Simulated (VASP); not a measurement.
# Al (Pm-3m) in VASP: further runs

Runs on Al. Level: PBEsol. Tasks: electric field gradients.

Everything below comes from runs of VASP 6.6.1. Logs are shortened: lines on timing, memory, paths and dates and some standing lists are left out, and cuts for length are marked.

## Step 1: The cell of the first run

Symmetry: Pm-3m, No. 221, cubic system. Conventional cell: a = 2.685 Å, b = 2.685 Å, c = 2.685 Å, α = 90.00°, β = 90.00°, γ = 90.00°. Within 3.5 Å of Al (site symmetry m-3m) lie 6 Al at 2.68 Å.

## Step 2: Electric field gradients, PBEsol (functional pbesol, volume scaled by 0.96)

INCAR reads:

```
SYSTEM = Al
PREC = Accurate
ENCUT = 400
EDIFF = 1E-8
ISMEAR = -1
SIGMA = 0.05
LREAL = .FALSE.
LASPH = .TRUE.
NELM = 120
ALGO = Normal
ISIF = 2
LWAVE = .FALSE.
LCHARG = .FALSE.
GGA = PS
LEFG = .TRUE.
NBANDS = 8
GGA_COMPAT = .FALSE.
```

KPOINTS reads:

```
regular mesh
0
G
  15 15 15
  0 0 0
```

POSCAR reads:

```
Al
1.0
    2.6847885020      0.0000000000      0.0000000000
    0.0000000000      2.6847885020      0.0000000000
    0.0000000000      0.0000000000      2.6847885020
Al
1
Direct
    0.0000000000      0.0000000000      0.0000000000
```

Potentials or basis: VASP PAW PBE potentials, release 64 (Al).

Launch:

```bash
$ cat potpaw_PBE.64/Al/POTCAR > POTCAR
$ mpirun -np 1 vasp_std > vasp.out
```

OUTCAR:

```text
SYSTEM = Al
   PREC = Accurate
   ENCUT = 400
   EDIFF = 1E-8
   ISMEAR = -1
   LREAL = .FALSE.
   LASPH = .TRUE.
   NELM = 120
   ISIF = 2
   GGA = PS

 ion  position               nearest neighbor table
   1  0.000  0.000  0.000-

  LATTYP: Found a simple cubic cell.
 ALAT       =     2.6847885020

  Lattice vectors:

 A1 = (   2.6847885020,   0.0000000000,   0.0000000000)
 A2 = (   0.0000000000,   2.6847885020,   0.0000000000)
 A3 = (   0.0000000000,   0.0000000000,   2.6847885020)

Analysis of symmetry for initial positions (statically):
=====================================================================
 Subroutine PRICEL returns:
 Original cell was already a primitive cell.

 Routine SETGRP: Setting up the symmetry group for a
 simple cubic supercell.

 Subroutine GETGRP returns: Found 48 space group operations
 (whereof 48 operations were pure point group operations)
 out of a pool of 48 trial point group operations.

The static configuration has the point symmetry O_h .

Analysis of symmetry for dynamics (positions and initial velocities):
=====================================================================
 Subroutine PRICEL returns:
 Original cell was already a primitive cell.

 Routine SETGRP: Setting up the symmetry group for a
 simple cubic supercell.

 Subroutine GETGRP returns: Found 48 space group operations
 (whereof 48 operations were pure point group operations)
 out of a pool of 48 trial point group operations.

The dynamic configuration has the point symmetry O_h .

 Subroutine INISYM returns: Found 48 space group operations
 (whereof 48 operations are pure point group operations),
 and found     1 'primitive' translations

----------------------------------------------------------------------------------------

                                     Primitive cell

  volume of cell :      19.3522

  direct lattice vectors                    reciprocal lattice vectors
     2.684788502  0.000000000  0.000000000     0.372468818  0.000000000  0.000000000
     0.000000000  2.684788502  0.000000000     0.000000000  0.372468818  0.000000000
     0.000000000  0.000000000  2.684788502     0.000000000  0.000000000  0.372468818

  length of vectors
[... 110 lines left out ...]
   LRPA    =     F    only Hartree local field effects (RPA)
 non-spin polarized calculation
  energy-cutoff  :      400.00
  volume of cell :       19.35
 maximum number of plane-waves:       365
 NGX is ok and might be reduce to    18
   NGX =  9   NGY =  9   NGZ =  9

 number of electron       3.0000000 magnetization

 Free energy of the ion-electron system (eV)
  ---------------------------------------------------
  ext. energy  EPLUGINS =         0.00000000
  ---------------------------------------------------
  free energy    TOTEN  =        -3.69143773 eV

  energy without entropy =       -3.68864220  energy(sigma->0) =       -3.69003997

 E-fermi :   5.9397     XC(G=0):  -9.6339

 val. band max:        5.8989319538   @ k =   0.4667   0.4667   0.2667
 cond. band min:       6.0104185639   @ k =   0.4000   0.2667   0.2667
 fundamental gap:      0.1114866101
 Fermi energy:         5.9396676991

 k-point     1 :       0.0000    0.0000    0.0000
  band No.  band energies     occupation
      1      -3.8211      2.00000
      2      14.0543      0.00000
      3      14.0543      0.00000
      4      15.3859      0.00000
      5      15.3859      0.00000
      6      15.3859      0.00000
      7      21.7938      0.00000
      8      30.4409      0.00000
[... 243 lines left out ...]
 k-point    24 :       0.3333    0.2000    0.0000
  band No.  band energies     occupation
      1      -0.7898      2.00000
      2       5.7212      1.97498
      3      10.8610      0.00000
      4      16.8585      0.00000
      5      17.9237      0.00000
      6      20.2572      0.00000
      7      23.7468      0.00000
      8      25.0842      0.00000

 [... further k-points ...]
[... 5 lines left out ...]
  --------------------------------------------------------------------------------------
  -------------------------------------------------------------------------------------
  Total        0.1497015      0.1497015      0.1497015      0.0000000      0.0000000     -0.0000000
  in kB       12.3938593     12.3938593     12.3938593      0.0000000      0.0000000     -0.0000000
  external PRESSURE =      12.3938593 kB  Pullay stress =       0.0000000 kB

 VOLUME and BASIS-vectors are now :
 -----------------------------------------------------------------------------
  energy-cutoff  :      400.00
  volume of cell :       19.35
      direct lattice vectors                 reciprocal lattice vectors
     2.684788502  0.000000000  0.000000000     0.372468818  0.000000000  0.000000000
     0.000000000  2.684788502  0.000000000     0.000000000  0.372468818  0.000000000
     0.000000000  0.000000000  2.684788502     0.000000000  0.000000000  0.372468818

 POSITION                                       TOTAL-FORCE (eV/Angst)
 -----------------------------------------------------------------------------------
      0.00000      0.00000      0.00000         0.000000      0.000000      0.000000
 -----------------------------------------------------------------------------------
    total drift:                                0.000000      0.000000      0.000000

  FREE ENERGIE OF THE ION-ELECTRON SYSTEM (eV)
  ---------------------------------------------------
  free  energy   TOTEN  =        -3.6914377317 eV

  energy  without entropy=       -3.6886422032  energy(sigma->0) =       -3.69003997

 Electric field gradients (V/A^2)
---------------------------------------------------------------------
 ion       V_xx      V_yy      V_zz      V_xy      V_xz      V_yz
---------------------------------------------------------------------
   1      -0.000    -0.000     0.000     0.000    -0.000    -0.000
---------------------------------------------------------------------

 Electric field gradients after diagonalization (V/A^2)
 (convention: |V_zz| > |V_xx| > |V_yy|)
----------------------------------------------------------------------
 ion       V_xx      V_yy      V_zz     asymmetry (V_yy - V_xx)/ V_zz
----------------------------------------------------------------------
   1      -0.000     0.000    -0.000      -0.316
----------------------------------------------------------------------

           NMR quadrupolar parameters

 Cq : quadrupolar parameter    Cq=e*Q*V_zz/h
 eta: asymmetry parameters     (V_yy - V_xx)/ V_zz
 Q  : nuclear electric quadrupole moment in mb (millibarn)
----------------------------------------------------------------------
 ion       Cq(MHz)       eta       Q (mb)
----------------------------------------------------------------------
   1      -0.000      -0.316       1.000
----------------------------------------------------------------------
```

OSZICAR:

```text
N       E                     dE             d eps       ncg     rms          rms(c)
DAV:   1    -0.276483142651E+01   -0.27648E+01   -0.70675E+02  2048   0.155E+02
DAV:   2    -0.369866680938E+01   -0.93384E+00   -0.90401E+00  2584   0.150E+01
DAV:   3    -0.370376379081E+01   -0.50970E-02   -0.50944E-02  2448   0.117E+00
DAV:   4    -0.370377862211E+01   -0.14831E-04   -0.14832E-04  2856   0.548E-02
DAV:   5    -0.370377868930E+01   -0.67195E-07   -0.66839E-07  2480   0.243E-03    0.115E+00
DAV:   6    -0.369628723113E+01    0.74915E-02   -0.19503E-03  2304   0.150E-01    0.654E-01
DAV:   7    -0.369144500258E+01    0.48422E-02   -0.47165E-03  2304   0.230E-01    0.125E-01
DAV:   8    -0.369143845709E+01    0.65455E-05   -0.33484E-05  2800   0.384E-02    0.176E-02
DAV:   9    -0.369143803744E+01    0.41965E-06   -0.54394E-07  2480   0.292E-03    0.786E-04
DAV:  10    -0.369143773265E+01    0.30479E-06   -0.67579E-09  2560   0.481E-04    0.115E-03
DAV:  11    -0.369143770606E+01    0.26587E-07   -0.12739E-10  1768   0.644E-05    0.321E-04
DAV:  12    -0.369143772865E+01   -0.22584E-07   -0.26666E-11  1392   0.290E-05    0.445E-05
DAV:  13    -0.369143773168E+01   -0.30300E-08   -0.20972E-12  1216   0.826E-06
   1 F= -.36914377E+01 E0= -.36900400E+01  d E =-.279553E-02
```

Wall time 17 s (1 thread of Intel Xeon 8259CL, shared host); peak memory 0.12 GiB.

What came out:

```
Free energy : -3.6914 eV
Pressure    : 1.2 GPa
```

Caveat: the cell differs from its parent crystal (functional pbesol, volume scaled by 0.96); without QUAD_EFG the Cq values of the log hold for a quadrupole moment of 1 mb, not for the nuclei; the PAW data sets were made with another functional, which shifts forces and pressure a little.

## Step 3: Electric field gradients, PBEsol

This run uses another cell than the first one, of 20.16 Å³/atom, 1.042 times its volume.

INCAR reads:

```
SYSTEM = Al
PREC = Accurate ; ENCUT = 400
EDIFF = 1E-8 ; ISMEAR = -1
SIGMA = 0.05 ; LREAL = .FALSE.
LASPH = .TRUE. ; NELM = 120
ALGO = Normal ; ISIF = 2
LWAVE = .FALSE. ; LCHARG = .FALSE.
GGA = PS ; LEFG = .TRUE.
NBANDS = 8 ; GGA_COMPAT = .FALSE.
```

KPOINTS is that of step 2.

POSCAR reads:

```
Al
1.0
    2.7215709975      0.0000000000      0.0000000000
    0.0000000000      2.7215709975      0.0000000000
    0.0000000000      0.0000000000      2.7215709975
Al
1
Direct
    0.0000000000      0.0000000000      0.0000000000
```

Potentials or basis: VASP PAW PBE potentials, release 64 (Al).

Launch:

```bash
$ cat potpaw_PBE.64/Al/POTCAR > POTCAR
$ mpirun -np 1 vasp_std > vasp.out
```

OUTCAR:

```text
SYSTEM = Al
   PREC = Accurate
   ENCUT = 400
   EDIFF = 1E-8
   ISMEAR = -1
   LREAL = .FALSE.
   LASPH = .TRUE.
   NELM = 120
   ISIF = 2
   GGA = PS

 ion  position               nearest neighbor table
   1  0.000  0.000  0.000-

  LATTYP: Found a simple cubic cell.
 ALAT       =     2.7215709975

  Lattice vectors:

 A1 = (   2.7215709975,   0.0000000000,   0.0000000000)
 A2 = (   0.0000000000,   2.7215709975,   0.0000000000)
 A3 = (   0.0000000000,   0.0000000000,   2.7215709975)

[... 468 lines left out ...]
    total drift:                               -0.000000      0.000000      0.000000

  FREE ENERGIE OF THE ION-ELECTRON SYSTEM (eV)
  ---------------------------------------------------
  free  energy   TOTEN  =        -3.6912503047 eV

  energy  without entropy=       -3.6884625823  energy(sigma->0) =       -3.68985644

 Electric field gradients (V/A^2)
---------------------------------------------------------------------
 ion       V_xx      V_yy      V_zz      V_xy      V_xz      V_yz
---------------------------------------------------------------------
   1      -0.000     0.000     0.000     0.000     0.000    -0.000
---------------------------------------------------------------------

 Electric field gradients after diagonalization (V/A^2)
 (convention: |V_zz| > |V_xx| > |V_yy|)
----------------------------------------------------------------------
 ion       V_xx      V_yy      V_zz     asymmetry (V_yy - V_xx)/ V_zz
----------------------------------------------------------------------
   1      -0.000     0.000     0.000       0.892
----------------------------------------------------------------------

           NMR quadrupolar parameters

 Cq : quadrupolar parameter    Cq=e*Q*V_zz/h
 eta: asymmetry parameters     (V_yy - V_xx)/ V_zz
 Q  : nuclear electric quadrupole moment in mb (millibarn)
----------------------------------------------------------------------
 ion       Cq(MHz)       eta       Q (mb)
----------------------------------------------------------------------
   1       0.000       0.892       1.000
----------------------------------------------------------------------
```

OSZICAR:

```text
N       E                     dE             d eps       ncg     rms          rms(c)
DAV:   1    -0.277343894051E+01   -0.27734E+01   -0.66352E+02  2000   0.147E+02
DAV:   2    -0.369729983914E+01   -0.92386E+00   -0.85686E+00  2592   0.148E+01
DAV:   3    -0.370332762607E+01   -0.60278E-02   -0.60191E-02  2408   0.123E+00
DAV:   4    -0.370334975387E+01   -0.22128E-04   -0.22128E-04  2784   0.634E-02
DAV:   5    -0.370334985267E+01   -0.98802E-07   -0.99154E-07  2480   0.290E-03    0.110E+00
DAV:   6    -0.369599943008E+01    0.73504E-02   -0.21739E-03  2224   0.158E-01    0.625E-01
DAV:   7    -0.369125706658E+01    0.47424E-02   -0.52349E-03  2272   0.242E-01    0.119E-01
DAV:   8    -0.369125125028E+01    0.58163E-05   -0.36904E-05  2672   0.399E-02    0.124E-02
DAV:   9    -0.369125072158E+01    0.52869E-06   -0.55038E-07  2552   0.302E-03    0.103E-03
DAV:  10    -0.369125030540E+01    0.41618E-06   -0.10108E-08  2552   0.588E-04    0.128E-03
DAV:  11    -0.369125030466E+01    0.73679E-09   -0.89084E-11  1920   0.507E-05
   1 F= -.36912503E+01 E0= -.36898564E+01  d E =-.278772E-02
```

Wall time 15 s (1 thread of Intel Xeon 8259CL, shared host); peak memory 0.12 GiB.

Results:

* Free energy: -3.6913 eV
* Pressure: -1.3 GPa

Levels at points of the mesh, in eV from the Fermi level:
```csv
k point,band 1,band 2,band 3,band 4,band 5,band 6
"(0.00, 0.00, 0.00)",-9.52,8.02,8.02,9.14,9.14,9.14
```

Caveat: without QUAD_EFG the Cq values of the log hold for a quadrupole moment of 1 mb, not for the nuclei; the PAW data sets were made with another functional, which shifts forces and pressure a little.
